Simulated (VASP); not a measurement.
# CmAs (Fm-3m) in VASP: further runs

Runs on CmAs. Level: PBE. Tasks: equation of state.

Program: VASP 6.6.1. These are calculated values, not measurements. Logs are shortened: lines on timing, memory, paths and dates and some standing lists are left out, and cuts for length are marked.

## 1. The cell of the first run

The structure is cubic, space group Fm-3m (No. 225). Conventional cell: a = 5.841 Å, b = 5.841 Å, c = 5.841 Å, α = 90.00°, β = 90.00°, γ = 90.00°. Cm (site symmetry m-3m) has 6 As at 2.92 Å within 3.8 Å. As (site symmetry m-3m) has 6 Cm at 2.92 Å within 3.8 Å.

## 2. Equation of state, PBE, collinear spin, 24.91 Å³/atom (24.91 Å³/atom)

INCAR reads:

```
PREC     = Accurate       # precision mode
ENCUT    = 900            # plane-wave cutoff, eV
EDIFF    = 1E-8           # SCF threshold, eV
ISMEAR   = 0              # smearing method
SIGMA    = 0.02           # smearing width, eV
LREAL    = False          # projectors in reciprocal space
LASPH    = True           # aspherical terms in the spheres
NELM     = 100            # most SCF steps
ALGO     = Normal         # electronic algorithm
ISIF     = 2              # what is computed and relaxed
LWAVE    = False          # write WAVECAR
LCHARG   = False          # write CHGCAR
ISPIN    = 2              # spin polarisation
MAGMOM   = 7 0            # initial moments
LORBIT   = 11             # projections on sites
LMAXMIX  = 6              # l up to which the mixer works
GGA      = PE             # functional
ADDGRID  = False
```

KPOINTS reads:

```
Automatic mesh
0
Gamma
  8 8 8
```

POSCAR reads:

```
CmAs
1.0
    0.0000000000      2.9206949319      2.9206949319
    2.9206949319      0.0000000000      2.9206949319
    2.9206949319      2.9206949319      0.0000000000
Cm As
1 1
Direct
    0.5000000000      0.5000000000      0.5000000000
    0.0000000000      0.0000000000      0.0000000000
```

Potentials or basis: VASP PAW PBE potentials, release 64 (Cm, As).

On the command line:

```console
cat potpaw_PBE.64/Cm/POTCAR potpaw_PBE.64/As/POTCAR > POTCAR
mpirun -np 1 vasp_std > vasp.out
```

OUTCAR:

```text
PREC = Accurate
   ENCUT = 900
   EDIFF = 1E-8
   ISMEAR = 0
   LREAL = False
   LASPH = True
   NELM = 100
   ISIF = 2
   ISPIN = 2
   LORBIT = 11
   GGA = PE

 ion  position               nearest neighbor table
   1  0.500  0.500  0.500-   2 2.92   2 2.92   2 2.92   2 2.92   2 2.92   2 2.92
   2  0.000  0.000  0.000-   1 2.92   1 2.92   1 2.92   1 2.92   1 2.92   1 2.92

  LATTYP: Found a face centered cubic cell.
 ALAT       =     5.8413898638

  Lattice vectors:

 A1 = (   0.0000000000,   2.9206949319,   2.9206949319)
 A2 = (   2.9206949319,   0.0000000000,   2.9206949319)
 A3 = (   2.9206949319,   2.9206949319,   0.0000000000)

Analysis of symmetry for initial positions (statically):
=====================================================================
 Subroutine PRICEL returns:
 Original cell was already a primitive cell.

 Routine SETGRP: Setting up the symmetry group for a
 face centered cubic supercell.

 Subroutine GETGRP returns: Found 48 space group operations
 (whereof 48 operations were pure point group operations)
 out of a pool of 48 trial point group operations.

The static configuration has the point symmetry O_h .

Analysis of symmetry for dynamics (positions and initial velocities):
=====================================================================
 Subroutine PRICEL returns:
 Original cell was already a primitive cell.

 Routine SETGRP: Setting up the symmetry group for a
 face centered cubic supercell.

 Subroutine GETGRP returns: Found 48 space group operations
 (whereof 48 operations were pure point group operations)
 out of a pool of 48 trial point group operations.

The dynamic configuration has the point symmetry O_h .

Analysis of structural, dynamic, and magnetic symmetry:
=====================================================================
 Subroutine PRICEL returns:
 Original cell was already a primitive cell.

 Routine SETGRP: Setting up the symmetry group for a
 face centered cubic supercell.

 Subroutine GETGRP returns: Found 48 space group operations
 (whereof 48 operations were pure point group operations)
 out of a pool of 48 trial point group operations.

The overall configuration has the point symmetry O_h .

 Subroutine INISYM returns: Found 48 space group operations
 (whereof 48 operations are pure point group operations),
 and found     1 'primitive' translations

----------------------------------------------------------------------------------------

                                     Primitive cell

  volume of cell :      49.8297

  direct lattice vectors                    reciprocal lattice vectors
     0.000000000  2.920694932  2.920694932    -0.171192135  0.171192135  0.171192135
     2.920694932  0.000000000  2.920694932     0.171192135 -0.171192135  0.171192135
     2.920694932  2.920694932  0.000000000     0.171192135  0.171192135 -0.171192135

  length of vectors
     4.130486384  4.130486384  4.130486384     0.296513475  0.296513475  0.296513475

  position of ions in fractional coordinates (direct lattice)
     0.500000000  0.500000000  0.500000000
     0.000000000  0.000000000  0.000000000

  ion indices of the primitive-cell ions
   primitive index   ion index
                 1           1
                 2           2

----------------------------------------------------------------------------------------

 KPOINTS: Automatic mesh

Automatic generation of k-mesh.
 Grid dimensions read from file:
 generate k-points for:    8    8    8

 Generating k-lattice:

  Cartesian coordinates                     Fractional coordinates (reciprocal lattice)
    -0.021399017  0.021399017  0.021399017     0.125000000  0.000000000  0.000000000
     0.021399017 -0.021399017  0.021399017     0.000000000  0.125000000  0.000000000
     0.021399017  0.021399017 -0.021399017     0.000000000  0.000000000  0.125000000

  Length of vectors
     0.037064184  0.037064184  0.037064184

  Shift w.r.t. Gamma in fractional coordinates (k-lattice)
     0.000000000  0.000000000  0.000000000

 Subroutine IBZKPT returns following result:
 ===========================================

 Found     29 irreducible k-points:

 Following reciprocal coordinates:
            Coordinates               Weight
  0.000000  0.000000  0.000000      1.000000
  0.125000  0.000000  0.000000      8.000000
  0.250000  0.000000  0.000000      8.000000
  0.375000  0.000000  0.000000      8.000000
  0.500000  0.000000  0.000000      4.000000
  0.125000  0.125000  0.000000      6.000000
[... 16 lines left out ...]
  0.500000  0.250000  0.125000     48.000000
 -0.375000  0.250000  0.125000     24.000000
 [... further k-points ...]
   k-points           NKPTS =     29   k-points in BZ     NKDIM =     29   number of bands    NBANDS=     19
   number of dos      NEDOS =    301   number of ions     NIONS =      2
   total plane-waves  NPLWV =  64000
   dimension x,y,z NGX =    40 NGY =   40 NGZ =   40
   dimension x,y,z NGXF=    80 NGYF=   80 NGZF=   80
   ions per type =               1   1
   NGX,Y,Z   is equivalent  to a cutoff of  16.10, 16.10, 16.10 a.u.
   NGXF,Y,Z  is equivalent  to a cutoff of  32.20, 32.20, 32.20 a.u.
 SYSTEM =  unknown system
   PREC   = accura    normal or accurate (medium, high low for compatibility)
   ISTART =      0    job   : 0-new  1-cont  2-samecut
   ICHARG =      2    charge: 1-file 2-atom 10-const
   ISPIN  =      2    spin polarized calculation?
   LNONCOLLINEAR =      F non collinear calculations
   LSORBIT =      F    spin-orbit coupling
   LASPH  =      T    aspherical Exc in radial PAW
   ENCUT  =  900.0 eV  66.15 Ry    8.13 a.u.  10.10 10.10 10.10*2*pi/ulx,y,z
   NELM   =    100;   NELMIN=  2; NELMDL= -5     # of ELM steps
   EDIFF  = 0.1E-07   stopping-criterion for ELM
   LREAL  =      F    real-space projection
   EDIFFG = 0.1E-06   stopping-criterion for IOM
   NSW    =      0    number of steps for IOM
   IBRION =     -1    ionic relax: 0-MD 1-quasi-New 2-CG
   NFREE  =      0    steps in history (QN), initial steepest desc. (CG)
   ISIF   =      2    stress and relaxation
   ISYM   =      2    0-nonsym 1-usesym 2-fastsym
   POTIM  = 0.5000    time-step for ionic-motion
   TEBEG  =    0.0;   TEEND  =   0.0 temperature during run
   PSTRESS=    0.0 pullay stress
   NELECT =      23.0000    total number of electrons
   NUPDOWN=      -1.0000    fix difference up-down
   EMIN   =  10.00;   EMAX   =-10.00  energy-range for DOS
   EFERMI =   0.00;   METHOD = LEGACY
   ISMEAR =     0;   SIGMA  =   0.02  broadening in eV -4-tet -1-fermi 0-gaus
   EFERMI_NEDOS =   21; number of points for ismear=-14 and -15
   IALGO  =     38    algorithm
   IMIX   =      4    mixing-type and parameters
     AMIX     =   0.40;   BMIX     =  1.00
     AMIX_MAG =   1.60;   BMIX_MAG =  1.00
  volume/ion in A,a.u.               =      24.91       168.13
  Fermi-wavevector in a.u.,A,eV,Ry     =   1.265187  2.390856 21.778806  1.600697
  Thomas-Fermi vector in A             =   2.398453
   LORBIT       =     11    0 simple, 1 ext, 2 COOP (PROOUT), +10 PAW based schemes
   GGA     = PE    functional components
   LHFCALC =     F    Hartree Fock is set to
   AEXX    =    0.0000 exact exchange contribution
   IVDW    =     0    specifies the selected vdW correction
   LEPSILON=     F    determine dielectric tensor
   LRPA    =     F    only Hartree local field effects (RPA)
 spin polarized calculation
 Gauss-broadening in eV      SIGMA  =   0.02
  energy-cutoff  :      900.00
  volume of cell :       49.83
 maximum number of plane-waves:      3119
   NGX = 21   NGY = 21   NGZ = 21

 number of electron      23.0000000 magnetization       6.9648847

 Free energy of the ion-electron system (eV)
  ---------------------------------------------------
  ext. energy  EPLUGINS =         0.00000000
  ---------------------------------------------------
  free energy    TOTEN  =       -25.04791929 eV

  energy without entropy =      -25.04777729  energy(sigma->0) =      -25.04784829

 E-fermi :   7.8001     XC(G=0): -10.6854

 val. band max:        7.7840776685   @ k =   0.3750   0.3750   0.0000
 cond. band min:       7.8970070870   @ k =   0.5000   0.5000   0.0000
 fundamental gap:      0.1129294185
 Fermi energy:         7.8001139279

 spin component 1

 k-point     1 :       0.0000    0.0000    0.0000
  band No.  band energies     occupation
      1     -43.9952      1.00000
      2     -13.7149      1.00000
      3     -13.7149      1.00000
      4     -13.7149      1.00000
      5      -3.5203      1.00000
      6       4.7409      1.00000
[... 11 lines left out ...]
     18       9.0449      0.00000
     19       9.8331      0.00000

 k-point     2 :       0.1250    0.0000    0.0000
  band No.  band energies     occupation
      1     -43.9942      1.00000
      2     -13.7737      1.00000
      3     -13.7191      1.00000
      4     -13.7191      1.00000
      5      -3.2939      1.00000
      6       4.6195      1.00000
[... 11 lines left out ...]
     18       9.3661      0.00000
     19      11.2804      0.00000

 k-point     3 :       0.2500    0.0000    0.0000
  band No.  band energies     occupation
      1     -43.9918      1.00000
      2     -13.9106      1.00000
      3     -13.7291      1.00000
      4     -13.7291      1.00000
      5      -2.6997      1.00000
      6       4.1330      1.00000
[... 434 lines left out ...]
      1     -43.9881      1.00000
      2     -13.9997      1.00000
      3     -13.8280      1.00000
      4     -13.7645      1.00000
      5      -2.0689      1.00000
      6       3.6935      1.00000
[... 11 lines left out ...]
     18      11.8050      0.00000
     19      12.7893      0.00000

 k-point    24 :      -0.3750    0.2500    0.1250
  band No.  band energies     occupation
      1     -43.9873      1.00000
      2     -14.0289      1.00000
      3     -13.8349      1.00000
      4     -13.7757      1.00000
      5      -1.9019      1.00000
      6       3.5706      1.00000
[... 11 lines left out ...]
     18      12.1022      0.00000
     19      13.6631      0.00000

 [... further k-points ...]

 spin component 2

 k-point     1 :       0.0000    0.0000    0.0000
  band No.  band energies     occupation
      1     -40.2945      1.00000
      2     -11.0068      1.00000
      3     -11.0068      1.00000
      4     -11.0068      1.00000
      5      -3.4492      1.00000
      6       7.0138      1.00000
[... 11 lines left out ...]
     18      10.7004      0.00000
     19      10.8761      0.00000

 k-point     2 :       0.1250    0.0000    0.0000
  band No.  band energies     occupation
      1     -40.2932      1.00000
      2     -11.0964      1.00000
      3     -11.0117      1.00000
      4     -11.0117      1.00000
      5      -3.2032      1.00000
      6       6.3099      1.00000
[... 11 lines left out ...]
     18      10.6483      0.00000
     19      12.3018      0.00000

 k-point     3 :       0.2500    0.0000    0.0000
  band No.  band energies     occupation
      1     -40.2899      1.00000
      2     -11.2989      1.00000
      3     -11.0235      1.00000
      4     -11.0235      1.00000
      5      -2.5747      1.00000
      6       4.9302      1.00000
[... 434 lines left out ...]
      1     -40.2848      1.00000
      2     -11.4194      1.00000
      3     -11.1589      1.00000
      4     -11.0704      1.00000
      5      -1.9820      1.00000
      6       4.1598      1.00000
[... 11 lines left out ...]
     18      13.1188      0.00000
     19      13.8785      0.00000

 k-point    24 :      -0.3750    0.2500    0.1250
  band No.  band energies     occupation
      1     -40.2837      1.00000
      2     -11.4592      1.00000
      3     -11.1674      1.00000
      4     -11.0861      1.00000
      5      -1.8267      1.00000
      6       4.0204      1.00000
[... 11 lines left out ...]
     18      13.5327      0.00000
     19      14.7481      0.00000

 [... further k-points ...]
[... 5 lines left out ...]
  --------------------------------------------------------------------------------------
  -------------------------------------------------------------------------------------
  Total        0.9151865      0.9151865      0.9151865      0.0000000      0.0000000     -0.0000000
  in kB       29.4260253     29.4260253     29.4260253      0.0000000      0.0000000     -0.0000000
  external PRESSURE =      29.4260253 kB  Pullay stress =       0.0000000 kB

 VOLUME and BASIS-vectors are now :
 -----------------------------------------------------------------------------
  energy-cutoff  :      900.00
  volume of cell :       49.83
      direct lattice vectors                 reciprocal lattice vectors
     0.000000000  2.920694932  2.920694932    -0.171192135  0.171192135  0.171192135
     2.920694932  0.000000000  2.920694932     0.171192135 -0.171192135  0.171192135
     2.920694932  2.920694932  0.000000000     0.171192135  0.171192135 -0.171192135

 POSITION                                       TOTAL-FORCE (eV/Angst)
 -----------------------------------------------------------------------------------
      2.92069      2.92069      2.92069        -0.000000     -0.000000     -0.000000
      0.00000      0.00000      0.00000         0.000000      0.000000      0.000000
 -----------------------------------------------------------------------------------
    total drift:                               -0.000000     -0.000000      0.000000

  FREE ENERGIE OF THE ION-ELECTRON SYSTEM (eV)
  ---------------------------------------------------
  free  energy   TOTEN  =       -25.0479192862 eV

  energy  without entropy=      -25.0477772921  energy(sigma->0) =      -25.04784829

 total charge

# of ion       s       p       d       f       tot
--------------------------------------------------
    1        2.156   6.265   0.774   6.979  16.174
    2        1.210   1.652   0.021   0.000   2.883
--------------------------------------------------
tot          3.366   7.916   0.796   6.979  19.057

 magnetization (x)

# of ion       s       p       d       f       tot
--------------------------------------------------
    1        0.019  -0.101   0.174   6.644   6.736
    2       -0.011  -0.092   0.010   0.000  -0.094
--------------------------------------------------
tot          0.008  -0.193   0.184   6.644   6.642
```

It took 4.9 min on 1 thread of AMD EPYC 7R13 (Zen 3), shared host; peak memory 0.36 GiB.

What came out:

| Property | Result |
| --- | --- |
| Free energy | -25.0479 eV |
| Pressure | 2.9 GPa |
| Band gap on the k mesh | zero (filled and empty bands overlap) |
| Net moment | 6.96 μB per cell |
| Site moments | Cm +6.74; As -0.09 μB |
| Valence electrons inside the program's atomic spheres | Cm 16.17; As 2.88 |

Caveat: the magnetic or orbital state may not be the lowest; spin-orbit coupling is left out, which moves the levels of the heavy elements.

## 3. Equation of state, PBE, collinear spin, 26.46 Å³/atom (26.46 Å³/atom)

INCAR is that of step 2.

KPOINTS is that of step 2.

POSCAR reads:

```
CmAs
1.0
    0.0000000000      2.9797147713      2.9797147713
    2.9797147713      0.0000000000      2.9797147713
    2.9797147713      2.9797147713      0.0000000000
Cm As
1 1
Direct
    0.5000000000      0.5000000000      0.5000000000
    0.0000000000      0.0000000000      0.0000000000
```

Potentials or basis: VASP PAW PBE potentials, release 64 (Cm, As).

On the command line:

```console
cat potpaw_PBE.64/Cm/POTCAR potpaw_PBE.64/As/POTCAR > POTCAR
mpirun -np 1 vasp_std > vasp.out
```

It took 8.6 min on 1 thread of AMD EPYC 7R13 (Zen 3), shared host; peak memory 0.39 GiB.

Results (log left out):

```
Free energy                                           : -25.0618 eV
Pressure                                              : -1.3 GPa
Band gap on the k mesh                                : zero (filled and empty bands overlap)
Net moment                                            : 6.99 μB per cell
Site moments                                          : Cm +6.75; As -0.09 μB
Valence electrons inside the program's atomic spheres : Cm 16.10; As 2.85
```

Caveat: the magnetic or orbital state may not be the lowest; spin-orbit coupling is left out, which moves the levels of the heavy elements.

## 4. Equation of state, PBE, collinear spin, 24.91 Å³/atom (24.91 Å³/atom)

INCAR, as its differences from that of step 3:

```diff
@@ -1,6 +1,6 @@
 PREC     = Accurate       # precision mode
-ENCUT    = 900            # plane-wave cutoff, eV
-EDIFF    = 1E-8           # SCF threshold, eV
+ENCUT    = 280            # plane-wave cutoff, eV
+EDIFF    = 1E-6           # SCF threshold, eV
 ISMEAR   = 0              # smearing method
-SIGMA    = 0.02           # smearing width, eV
+SIGMA    = 0.05           # smearing width, eV
 LREAL    = False          # projectors in reciprocal space
```

KPOINTS reads:

```
Automatic mesh
0
Gamma
  2 2 2
```

POSCAR reads:

```
CmAs
1.0
    0.0000000000      2.9206949319      2.9206949319
    2.9206949319      0.0000000000      2.9206949319
    2.9206949319      2.9206949319      0.0000000000
Cm As
1 1
Direct
    0.5000000000      0.5000000000      0.5000000000
    0.0000000000      0.0000000000      0.0000000000
```

On the command line:

```console
cat potpaw_PBE.64/Cm/POTCAR potpaw_PBE.64/As/POTCAR > POTCAR
mpirun -np 1 vasp_std > vasp.out
```

Wall time 30 s (1 thread of AMD EPYC 7R13 (Zen 3), shared host); peak memory 0.13 GiB.

No test shows these settings to be converged.

What came out:

- Free energy: -24.2268 eV
- Net moment: 6.25 μB per cell
- Site moments: Cm +6.41; As -0.22 μB
- Valence electrons inside the program's atomic spheres: Cm 16.21; As 2.86

Caveat: the k points lie up to 0.93 Å⁻¹ apart, too coarse for converged energies, forces and pressures; the cutoff is under 1.25 times the usual one of these potentials, so pressure, stress and relaxed cells hold a basis-set (Pulay) error; the magnetic or orbital state may not be the lowest; spin-orbit coupling is left out, which moves the levels of the heavy elements.

## 5. Equation of state, PBE, collinear spin, 26.46 Å³/atom (26.46 Å³/atom)

INCAR is that of step 4.

KPOINTS is that of step 4.

POSCAR reads:

```
CmAs
1.0
    0.0000000000      2.9797147713      2.9797147713
    2.9797147713      0.0000000000      2.9797147713
    2.9797147713      2.9797147713      0.0000000000
Cm As
1 1
Direct
    0.5000000000      0.5000000000      0.5000000000
    0.0000000000      0.0000000000      0.0000000000
```

On the command line:

```console
cat potpaw_PBE.64/Cm/POTCAR potpaw_PBE.64/As/POTCAR > POTCAR
mpirun -np 1 vasp_std > vasp.out
```

Run time: 20 s. Hardware: 1 thread of AMD EPYC 7R13 (Zen 3), shared host; peak memory 0.12 GiB.

No test shows these settings to be converged.

What came out:

```yaml
Free_energy: -24.1668 eV
Net_moment: 6.25 μB per cell
Site_moments: Cm +6.44; As -0.24 μB
Valence_electrons_inside_the_program's_atomic_spheres: Cm 16.14; As 2.82
```

Caveat: the k points lie up to 0.91 Å⁻¹ apart, too coarse for converged energies, forces and pressures; the cutoff is under 1.25 times the usual one of these potentials, so pressure, stress and relaxed cells hold a basis-set (Pulay) error; the magnetic or orbital state may not be the lowest; spin-orbit coupling is left out, which moves the levels of the heavy elements.

(Part 1 of 7 ends here.)

The gap in the log of VASP goes by the Fermi energy; the results here count the filled bands.